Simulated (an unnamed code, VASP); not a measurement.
**Two plane-wave programs on C**

Contents of INCAR:

```
SYSTEM = C
  PREC = Accurate
  ENCUT = 600
  EDIFF = 1E-7
  ISMEAR = 0
  SIGMA = 0.02
  LREAL = .FALSE.
  LASPH = .TRUE.
  NELM = 120
  ALGO = Normal
  ISIF = 3
  LWAVE = .FALSE.
  LCHARG = .FALSE.
  GGA = PE
  IBRION = 2
  NSW = 100
  EDIFFG = -0.01
  GGA_COMPAT = .FALSE.
  NELMIN = 4
```

Contents of KPOINTS:

```
Automatic mesh
0
G
  9 9 20
  0 0 0
```

File POSCAR:

```
C
1.0
    4.0957915509      0.0000000000      0.0000000000
   -2.0478957755      3.5470595317      0.0000000000
    0.0000000000      0.0000000000      1.2814336352
C
1
Direct
    0.0000000000      0.0000000000      0.0000000000
```

Input for the unnamed code:

```yaml
crystal:
  lattice:
    - [4.0957915509, 0.0, 0.0]
    - [-2.0478957755, 3.5470595317, 0.0]
    - [0.0, 0.0, 1.2814336352]
  atoms:
    - { symbol: C, position: [0.0, 0.0, 0.0] }
basis:
  ecutwfc: 420
kpoints:
  mp_grid: { grid: [9, 9, 20] }
hamiltonian:
  xc: pbe
scf:
  occupations: { method: gaussian, width: 0.02 }
output:
  forces: true
  stress: true
  eigenvalues: true
relax:
  adjacent_minimum: "off"
  f_tol: 0.01
  max_steps: 80
  cell: { stress_tol: 0.05 }
```

Alike in both runs: task relaxation of cell and atoms; functional PBE; k mesh 9 × 9 × 20; occupations gaussian, width 0.02 eV; no spin polarisation.

|  | VASP | unnamed code |
| --- | --- | --- |
| version | VASP 6.6.1 | unnamed code |
| potentials or method | VASP PAW PBE potentials, release 64 (C), cutoff 600 eV | scalar-relativistic, plane waves, PAW |
| valence electrons in the cell | 4 | 4 |

The unnamed code gave:

- gap on the k mesh at the Fermi level, each at its own relaxed structure (eV): none
- relaxed volume (Å³/atom): 14.53
- relaxed cell length with the largest relative difference (Å): 3.615

Task: Estimate VASP's values.

Result: gap on the k mesh at the Fermi level, each at its own relaxed structure (eV): none; relaxed volume (Å³/atom): 14.27; relaxed cell length with the largest relative difference (Å): 3.584.

A gap of «none» marks a metal or a gap that the smearing closes.

Noted on VASP's run: the volume moved by over 15 %.
